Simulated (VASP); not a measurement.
Input of a VASP 6.6.1 run:

File INCAR:

```
SYSTEM = TiO2
ALGO = Normal
EDIFF = 1E-6
ENCUT = 600
GGA = PE
GGA_COMPAT = .False.
ISIF = 2
ISMEAR = 0
LASPH = .True.
LCHARG = .True.
LELF = .True.
LREAL = .False.
LVHAR = .True.
LWAVE = .False.
NBANDS = 33
NELM = 120
PREC = Accurate
SIGMA = 0.02
```

KPOINTS

```
k-points
0
Gamma
  10 10 10
  0 0 0
```

Contents of POSCAR:

```
TiO2
1.0
   -1.9104307398      1.9104307398      4.9363415290
    1.9104307398     -1.9104307398      4.9363415290
    1.9104307398      1.9104307398     -4.9363415290
Ti O
2 4
Direct
    0.0000000000      0.0000000000      0.0000000000
    0.7500000000      0.2500000000      0.5000000000
    0.2044279845      0.2044279845      0.0000000000
    0.9544279845      0.4544279845      0.5000000000
    0.5455720155      0.0455720155      0.5000000000
    0.7955720155      0.7955720155      0.0000000000
```

Potentials or basis: VASP PAW PBE potentials, release 64 (Ti_sv, O).

Command:

```sh
$ cat potpaw_PBE.64/Ti_sv/POTCAR potpaw_PBE.64/O/POTCAR > POTCAR
$ mpirun -np 1 vasp_std > vasp.out
```

(1) Estimate the pressure.

(2) Estimate the largest force.

## Answers

(1) -4.5 GPa.

(2) 0.022 eV/Å.

Caveat: the cell stands under tension.

The PBE single point behind this (6 atoms in its input) took 12 min on one MPI rank of virtual AMD Turin. The host was shared with other jobs.
